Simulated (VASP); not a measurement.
The system is Tl.

```
CELL_PARAMETERS angstrom
-1.95600 1.95600 1.95600
1.95600 -1.95600 1.95600
1.95600 1.95600 -1.95600
ATOMIC_POSITIONS crystal
Tl 0.00000 0.00000 0.00000
```

This isn't the form of Tl at room conditions, which is hcp.

| Item | Value |
| --- | --- |
| Program | VASP 6.6.1 |
| Task | relaxation of cell and atoms |
| Functional | PBEsol |
| Dispersion | D4 |
| Potentials or basis | VASP PAW PBE potentials, release 64 (Tl_d) |
| Cutoff | 500 eV |
| k mesh | 10 × 10 × 10, shifted |
| Occupations | gaussian, width 0.1 eV |
| Spin | non-collinear spin, zero start, spin-orbit coupling |
| Starting moments | [[0.0, 0.0, 0.0]] μB |

At the start: pressure -3.1 GPa; volume 29.93 Å³/atom.

Problem. How do energy, volume and symmetry change on relaxing?

Solution. Over 3 steps the energy falls by 28.4 meV/atom and the volume is 27.29 Å³/atom (-8.8 %); space group Im-3m (No. 229, to 0.1 Å) before and after; moment 0.00 μB per cell.

The path:
```
step  energy change (eV)  largest force (eV/Å)  pressure (GPa)  volume (Å³)
   1              0.0000                0.0000           -3.09        29.93
   2             -0.0281                0.0000           -0.34        27.50
   3             -0.0284                0.0000           -0.03        27.29
```

Final structure:
```
Tl
1.0
    -1.89655    1.89655    1.89655
     1.89655   -1.89655    1.89655
     1.89655    1.89655   -1.89655
Tl
1
Direct
  0.00000 0.00000 0.00000
```

Caveat: the PAW data sets were made with another functional, which shifts forces and pressure a little.

Run time: a run of the PBEsol+D4 cell relaxation with spin-orbit coupling behind this took 72 s of wall time on one MPI rank of AMD EPYC 9R45 (Zen 5). Launch command: `mpirun -np 1 vasp_ncl > vasp.out`. The host was shared with other jobs.
